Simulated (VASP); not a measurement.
# Cu64Si (a cell with a defect) in VASP: further runs

Cu64Si (a cell with a defect) is run at these levels: PBE; tasks: single point.

Program: VASP 6.6.1. These are calculated values, not measurements. Logs are shortened: lines on timing, memory, paths and dates and some standing lists are left out, and cuts for length are marked.

**1. The cell of the first run**

The cell holds a defect, 65 atoms: a = 10.268 Å, b = 10.268 Å, c = 10.268 Å, α = 60.00°, β = 60.00°, γ = 60.00°.

**2. Single point, PBE**

INCAR reads:

```
PREC = Accurate ; ENCUT = 520
EDIFF = 1E-7 ; ISMEAR = 1
SIGMA = 0.1 ; LREAL = Auto
LASPH = T ; NELM = 100
ALGO = Normal ; ISIF = 2
LWAVE = F ; LCHARG = F
GGA = PE ; NBANDS = 392
LUSENCCL = F
```

KPOINTS reads:

```
Automatic mesh
0
Gamma
  2 2 2
```

POSCAR reads:

```
Cu64Si
1.0
    0.0000000000      7.2607001300      7.2607001300
    7.2607001300      0.0000000000      7.2607001300
    7.2607001300      7.2607001300      0.0000000000
Cu Si
64 1
Direct
   -0.0030101780     -0.0027102070      0.0030194058
   -0.0019730191     -0.0018541600      0.2499354701
   -0.0020296941     -0.0018865949      0.5021229268
   -0.0019918189     -0.0017470767      0.7541995816
    0.0000024791      0.2488305491      0.0000524743
   -0.0005006404      0.2433002284      0.2547247465
   -0.0004562921      0.2433268099      0.5027380190
    0.0000116380      0.2489385965      0.7513547457
   -0.0020360295      0.4972962573      0.0019871362
    0.0004570496      0.4965342784      0.2515913710
   -0.0019474706      0.4973389529      0.5029137596
   -0.0050381505      0.5002516885      0.7525291504
   -0.0033879653      0.7464614848      0.0033514674
   -0.0033648270      0.7464270529      0.2538249710
   -0.0049379536      0.7535572193      0.5016773775
   -0.0049172944      0.7536347600      0.7499768483
    0.2486641051      0.0003350228     -0.0000628727
    0.2431372965     -0.0001756029      0.2546500980
    0.2431436319     -0.0001524646      0.5025841771
    0.2486928213      0.0003892187      0.7512305842
    0.2475108416      0.2478266514      0.0049401572
    0.2477615750      0.2481721415      0.2521289224
    0.2475421058      0.2478097109      0.5000133506
    0.2506699722      0.2510777841      0.7492816674
    0.2499816777      0.4988253109      0.0047739198
    0.2500044028      0.4987739385      0.2466683609
    0.2252759335      0.5095815739      0.4906325749
    0.2251273942      0.5096615249      0.7748550965
    0.2457019940      0.7505053786      0.0019844505
    0.2450674822      0.7525597259      0.2477455986
    0.2605597210      0.7343074228      0.5027128148
    0.2450570149      0.7526171584      0.7547827898
    0.4971550175     -0.0016968749      0.0018213808
    0.4963705890      0.0008416544      0.2515020545
    0.4972198873     -0.0016357238      0.5028448269
    0.4999367051     -0.0046288236      0.7524748856
    0.4984289304      0.2503467940      0.0048039444
    0.4984035197      0.2503636657      0.2467279282
    0.5090734962      0.2257271297      0.4908277351
    0.5091442883      0.2257355311      0.7747104135
    0.4978276799      0.4981715861      0.0020661231
    0.4973644325      0.4975916834      0.2658032924
    0.5650580421      0.5653383181      0.4349318858
    0.4972579001      0.4976664007      0.7394591987
    0.4972026713      0.7455572332      0.0004986434
    0.4888313711      0.7714955720      0.2286947499
    0.4887872294      0.7715566543      0.5111779076
    0.4971793264      0.7456231359      0.7569231481
    0.7462382970     -0.0031285550      0.0032724806
    0.7462628125     -0.0031171236      0.2537592060
    0.7532314243     -0.0044617598      0.5015686414
    0.7532239181     -0.0043944798      0.7498768579
    0.7501114083      0.2460013453      0.0020257000
    0.7522504582      0.2452684959      0.2478098486
    0.7341370535      0.2607599772      0.5026628197
    0.7522333800      0.2453910736      0.7548427702
    0.7452138090      0.4974540933      0.0005137246
    0.7711161320      0.4891171563      0.2286780848
    0.7712220447      0.4891123358      0.5111807310
    0.7452014824      0.4975662726      0.7569255584
    0.7483606819      0.7486771803     -0.0006143347
    0.7428348373      0.7430834359      0.2571137723
    0.7483744546      0.7486949471      0.5037163682
    0.7476918758      0.7480787531      0.7522352393
    0.4202470761      0.4209392958      0.5795964473
```

Potentials or basis: VASP PAW PBE potentials, release 64 (Cu, Si).

Command:

```
$ cat potpaw_PBE.64/Cu/POTCAR potpaw_PBE.64/Si/POTCAR > POTCAR
$ mpirun -np 1 vasp_std > vasp.out
```

OUTCAR:

```text
PREC = Accurate
   ENCUT = 520
   EDIFF = 1E-7
   ISMEAR = 1
   LREAL = Auto
   LASPH = T
   NELM = 100
   ISIF = 2
   GGA = PE

 ion  position               nearest neighbor table
   1  0.997  0.997  0.003-  29 2.54  53 2.54   4 2.54   2 2.55  50 2.57  49 2.58  14 2.58  13 2.58
                             5 2.58  17 2.58   8 2.58  20 2.59
   2  0.998  0.998  0.250-  30 2.53  54 2.53   1 2.55  15 2.55  51 2.55   6 2.55  18 2.55   5 2.57
                            17 2.57  14 2.57  50 2.57   3 2.59
   3  0.998  0.998  0.502-  16 2.53  15 2.53  52 2.53  19 2.53   6 2.53   7 2.53  51 2.53  18 2.53
                             2 2.59   4 2.59  31 2.70  55 2.70
   4  0.998  0.998  0.754-  32 2.53  56 2.53   1 2.54  16 2.55   7 2.55  52 2.55  19 2.55   8 2.57
                            20 2.57  49 2.57  13 2.57   3 2.59
   5  0.000  0.249  0.000-  54 2.54   9 2.55  17 2.55   8 2.55  21 2.56  12 2.56   2 2.57  53 2.57
                            24 2.57   1 2.58   6 2.58  57 2.59
   6  0.999  0.243  0.255-  58 2.44  18 2.50   3 2.53   7 2.55   2 2.55  21 2.56  22 2.56  54 2.56
                             5 2.58  10 2.59   9 2.60  55 2.64
   7  1.000  0.243  0.503-  59 2.44  19 2.50   3 2.53   6 2.55   4 2.55  23 2.56  22 2.56  56 2.56
                             8 2.58  10 2.59  11 2.60  55 2.64
   8  0.000  0.249  0.751-  56 2.54  11 2.55  20 2.55   5 2.55  12 2.56  23 2.56   4 2.57  53 2.57
                            24 2.57   1 2.58   7 2.58  60 2.59
   9  0.998  0.497  0.002-  58 2.33  28 2.34   5 2.55  13 2.56  12 2.56  21 2.56  10 2.57  61 2.57
[... 99 lines left out ...]
  59  0.771  0.489  0.511-  43 2.26  11 2.33  60 2.44   7 2.44  56 2.51  10 2.52  63 2.52  44 2.60
                            55 2.60  62 2.62
  60  0.745  0.498  0.757-  59 2.44  57 2.50  41 2.53  48 2.55  53 2.55  12 2.56  64 2.56  56 2.56
                             8 2.59  63 2.59  11 2.60  44 2.64
  61  0.748  0.749  0.999-  46 2.52  58 2.52  64 2.54  16 2.55  52 2.55  49 2.56  13 2.56  33 2.57
                             9 2.57  45 2.59  57 2.59  62 2.59
  62  0.743  0.743  0.257-  43 2.58  10 2.59  34 2.59  61 2.59  63 2.59  13 2.61  49 2.61  14 2.61
                            50 2.61  46 2.62  59 2.62  58 2.62  47 2.63
  63  0.748  0.749  0.504-  47 2.52  59 2.52  64 2.55  15 2.55  51 2.55  50 2.56  14 2.56  35 2.57
                            11 2.57  60 2.59  48 2.59  62 2.59
  64  0.748  0.748  0.752-  36 2.54  12 2.54  61 2.54  63 2.55  15 2.56  16 2.56  51 2.56  52 2.56
                            45 2.56  48 2.56  60 2.56  57 2.56
  65  0.420  0.421  0.580-  43 2.10  27 2.20  39 2.20  40 2.20  28 2.20  24 2.46  31 2.67  44 2.67
                            42 2.68  55 2.68

  LATTYP: Found a face centered cubic cell.
 ALAT       =    14.5214002600

  Lattice vectors:

 A1 = (   0.0000000000,   7.2607001300,   7.2607001300)
 A2 = (   7.2607001300,   0.0000000000,   7.2607001300)
 A3 = (   7.2607001300,   7.2607001300,   0.0000000000)

Analysis of symmetry for initial positions (statically):
=====================================================================
 Subroutine PRICEL returns:
 Original cell was already a primitive cell.

 Routine SETGRP: Setting up the symmetry group for a
 face centered cubic supercell.

 Subroutine GETGRP returns: Found  1 space group operations
 (whereof  1 operations were pure point group operations)
 out of a pool of 48 trial point group operations.

The static configuration has the point symmetry C_1 .

Analysis of symmetry for dynamics (positions and initial velocities):
=====================================================================
 Subroutine PRICEL returns:
 Original cell was already a primitive cell.

 Routine SETGRP: Setting up the symmetry group for a
 face centered cubic supercell.

 Subroutine GETGRP returns: Found  1 space group operations
 (whereof  1 operations were pure point group operations)
 out of a pool of 48 trial point group operations.

The dynamic configuration has the point symmetry C_1 .

 Subroutine INISYM returns: Found  1 space group operations
 (whereof  1 operations are pure point group operations),
 and found     1 'primitive' translations

----------------------------------------------------------------------------------------

                                     Primitive cell
[... 165 lines left out ...]
     0.000000000  0.000000000  0.000000000

 Subroutine IBZKPT returns following result:
 ===========================================

 Found      8 irreducible k-points:

 Following reciprocal coordinates:
            Coordinates               Weight
  0.000000  0.000000  0.000000      1.000000
  0.500000  0.000000  0.000000      1.000000
  0.000000  0.500000  0.000000      1.000000
  0.000000  0.000000  0.500000      1.000000
  0.500000  0.500000  0.500000      1.000000
  0.500000  0.500000  0.000000      1.000000
  0.000000  0.500000  0.500000      1.000000
  0.500000  0.000000  0.500000      1.000000
   k-points           NKPTS =      8   k-points in BZ     NKDIM =      8   number of bands    NBANDS=    392
   number of dos      NEDOS =    301   number of ions     NIONS =     65
   total plane-waves  NPLWV = 512000
   dimension x,y,z NGX =    80 NGY =   80 NGZ =   80
   dimension x,y,z NGXF=   160 NGYF=  160 NGZF=  160
   ions per type =              64   1
   NGX,Y,Z   is equivalent  to a cutoff of  12.95, 12.95, 12.95 a.u.
   NGXF,Y,Z  is equivalent  to a cutoff of  25.90, 25.90, 25.90 a.u.
 SYSTEM =  unknown system
   PREC   = accura    normal or accurate (medium, high low for compatibility)
   ISTART =      0    job   : 0-new  1-cont  2-samecut
   ICHARG =      2    charge: 1-file 2-atom 10-const
   ISPIN  =      1    spin polarized calculation?
   LNONCOLLINEAR =      F non collinear calculations
   LSORBIT =      F    spin-orbit coupling
   LASPH  =      T    aspherical Exc in radial PAW
   ENCUT  =  520.0 eV  38.22 Ry    6.18 a.u.  19.09 19.09 19.09*2*pi/ulx,y,z
   NELM   =    100;   NELMIN=  2; NELMDL= -5     # of ELM steps
   EDIFF  = 0.1E-06   stopping-criterion for ELM
   LREAL  =      T    real-space projection
   EDIFFG = 0.1E-05   stopping-criterion for IOM
   NSW    =      0    number of steps for IOM
   IBRION =     -1    ionic relax: 0-MD 1-quasi-New 2-CG
   NFREE  =      0    steps in history (QN), initial steepest desc. (CG)
   ISIF   =      2    stress and relaxation
   ISYM   =      2    0-nonsym 1-usesym 2-fastsym
   POTIM  = 0.5000    time-step for ionic-motion
   TEBEG  =    0.0;   TEEND  =   0.0 temperature during run
   PSTRESS=    0.0 pullay stress
   NELECT =     708.0000    total number of electrons
   NUPDOWN=      -1.0000    fix difference up-down
   EMIN   =  10.00;   EMAX   =-10.00  energy-range for DOS
   EFERMI =   0.00;   METHOD = LEGACY
   ISMEAR =     1;   SIGMA  =   0.10  broadening in eV -4-tet -1-fermi 0-gaus
   EFERMI_NEDOS =   21; number of points for ismear=-14 and -15
   IALGO  =     38    algorithm
   IMIX   =      4    mixing-type and parameters
     AMIX     =   0.40;   BMIX     =  1.00
     AMIX_MAG =   1.60;   BMIX_MAG =  1.00
  volume/ion in A,a.u.               =      11.78        79.48
  Fermi-wavevector in a.u.,A,eV,Ry     =   1.595012  3.014137 34.614103  2.544065
  Thomas-Fermi vector in A             =   2.692997
   LORBIT       =      0    0 simple, 1 ext, 2 COOP (PROOUT), +10 PAW based schemes
   GGA     = PE    functional components
   LHFCALC =     F    Hartree Fock is set to
   AEXX    =    0.0000 exact exchange contribution
   IVDW    =     0    specifies the selected vdW correction
   LEPSILON=     F    determine dielectric tensor
   LRPA    =     F    only Hartree local field effects (RPA)
 non-spin polarized calculation
 Methfessel and Paxton  Order N= 1 SIGMA  =   0.10
  energy-cutoff  :      520.00
  volume of cell :      765.54
 maximum number of plane-waves:     20678
 NGX is ok and might be reduce to    80

 number of electron     708.0000005 magnetization

 Free energy of the ion-electron system (eV)
  ---------------------------------------------------
  ext. energy  EPLUGINS =         0.00000000
  ---------------------------------------------------
  free energy    TOTEN  =      -239.95994029 eV

  energy without entropy =     -239.97171672  energy(sigma->0) =     -239.96386577

 E-fermi :   7.6578     XC(G=0): -12.7228

 val. band max:        7.6536184768   @ k =   0.5000   0.5000   0.0000
 cond. band min:       7.6609257143   @ k =   0.0000   0.5000   0.0000
 fundamental gap:      0.0073072375
 Fermi energy:         7.6578043520

 k-point     1 :       0.0000    0.0000    0.0000
  band No.  band energies     occupation
      1      -2.7505      2.00000
      2      -1.2377      2.00000
      3       0.2090      2.00000
      4       0.2518      2.00000
      5       0.2525      2.00000
      6       0.4204      2.00000
[... 2941 lines left out ...]
    365       9.4849     -0.00000
    366       9.6042     -0.00000
 [bands above 366 left out]

------------------------ aborting loop because EDIFF is reached ----------------------------------------

  FORCE on cell =-STRESS in cart. coord.  units (eV):
  Direction    XX          YY          ZZ          XY          YZ          ZX
  --------------------------------------------------------------------------------------
  -------------------------------------------------------------------------------------
  Total       25.9756536     25.9807551     26.0009172      0.0256809      0.0121074     -0.0138463
  in kB       54.3640207     54.3746976     54.4168945      0.0537472      0.0253395     -0.0289786
  external PRESSURE =      54.3852043 kB  Pullay stress =       0.0000000 kB

 VOLUME and BASIS-vectors are now :
 -----------------------------------------------------------------------------
  energy-cutoff  :      520.00
  volume of cell :      765.54
      direct lattice vectors                 reciprocal lattice vectors
     0.000000000  7.260700130  7.260700130    -0.068863882  0.068863882  0.068863882
     7.260700130  0.000000000  7.260700130     0.068863882 -0.068863882  0.068863882
     7.260700130  7.260700130  0.000000000     0.068863882  0.068863882 -0.068863882

 POSITION                                       TOTAL-FORCE (eV/Angst)
 -----------------------------------------------------------------------------------
      7.26295      7.26077     14.47987        -0.001677     -0.000207     -0.003028
      9.06194      9.06108     14.49361        -0.001519     -0.004808     -0.003013
     10.89277     10.89173     14.49297         0.000268     -0.001884     -0.001460
     12.72403     12.72226     14.49425         0.002235      0.000296     -0.002997
      1.80707      0.00040      1.80670        -0.000813     -0.001901      0.005078
      3.61601      9.10655      9.02360         0.002514     -0.001318     -0.000872
[... 57 lines left out ...]
     10.89333     10.89052     10.86034        -0.000261     -0.000271     -0.000301
      7.26459      7.25956      6.10760         0.002595      0.002171      0.011265
 -----------------------------------------------------------------------------------
    total drift:                                0.000844     -0.000120     -0.007735

  FREE ENERGIE OF THE ION-ELECTRON SYSTEM (eV)
  ---------------------------------------------------
  free  energy   TOTEN  =      -239.9599402921 eV

  energy  without entropy=     -239.9717167245  energy(sigma->0) =     -239.96386577
```

Wall time 12 min (1 × NVIDIA H100 80GB with 1 thread of Intel Xeon Platinum 8481C at 2.70GHz (Sapphire Rapids), shared host); peak memory 2.7 GiB.

Results:

| Quantity | Value |
| --- | --- |
| Free energy | -239.9599 eV |
| Pressure | 5.4 GPa |
| Largest force | 0.026 eV/Å |
| Band gap on the k mesh | zero (bands 354 and 355 overlap by 0.41 eV) |

Forces in eV/Å, atoms in the order of the input:
```
Cu  -0.002  0.000 -0.003
Cu  -0.002 -0.005 -0.003
Cu   0.000 -0.002 -0.001
Cu   0.002  0.000 -0.003
Cu  -0.001 -0.002  0.005
Cu   0.003 -0.001 -0.001
Cu   0.000 -0.003 -0.001
Cu   0.001  0.001  0.002
Cu  -0.001  0.000  0.005
Cu   0.002 -0.002  0.001
Cu   0.001  0.001  0.003
Cu  -0.002  0.001  0.001
Cu   0.000 -0.001  0.000
Cu   0.000 -0.001  0.000
Cu  -0.005  0.003  0.004
Cu  -0.003  0.001  0.000
Cu   0.000 -0.001  0.002
Cu  -0.002  0.000 -0.002
Cu   0.002  0.001 -0.001
Cu   0.002  0.001  0.000
Cu  -0.001 -0.001 -0.002
Cu   0.000  0.003 -0.002
Cu   0.000 -0.002 -0.002
Cu   0.001  0.000 -0.001
Cu  -0.002  0.001 -0.001
Cu   0.000  0.001  0.001
Cu   0.003 -0.016 -0.010
Cu   0.007 -0.002 -0.007
Cu   0.002 -0.001 -0.002
Cu   0.000  0.000 -0.001
Cu   0.007 -0.010  0.001
Cu   0.004  0.002 -0.001
Cu   0.005 -0.002  0.004
Cu  -0.002  0.001 -0.002
Cu   0.002 -0.003  0.002
Cu   0.001 -0.001  0.000
Cu  -0.002 -0.002  0.000
Cu   0.000  0.002  0.002
Cu  -0.020  0.004 -0.005
Cu  -0.005  0.016 -0.009
Cu   0.002  0.000  0.000
Cu  -0.004 -0.007 -0.003
Cu  -0.001  0.001  0.026
Cu   0.006  0.006  0.000
Cu  -0.001 -0.001 -0.001
Cu   0.003  0.010  0.000
Cu  -0.011 -0.001  0.002
Cu   0.000  0.002  0.000
Cu   0.002  0.001  0.000
Cu  -0.001 -0.001 -0.001
Cu   0.001 -0.001  0.001
Cu  -0.001  0.000  0.000
Cu  -0.001  0.002 -0.001
Cu   0.001 -0.002 -0.001
Cu  -0.004  0.004  0.002
Cu   0.001  0.002 -0.001
Cu  -0.001 -0.001  0.001
Cu   0.010  0.006 -0.002
Cu  -0.002 -0.009 -0.002
Cu   0.000  0.002  0.000
Cu   0.002  0.004  0.001
Cu   0.001  0.000 -0.006
Cu  -0.003 -0.002  0.000
Cu   0.000  0.000  0.000
Si   0.003  0.002  0.011
```

Caveat: the k points lie up to 0.37 Å⁻¹ apart.

(Part 1 of 2 ends here.)
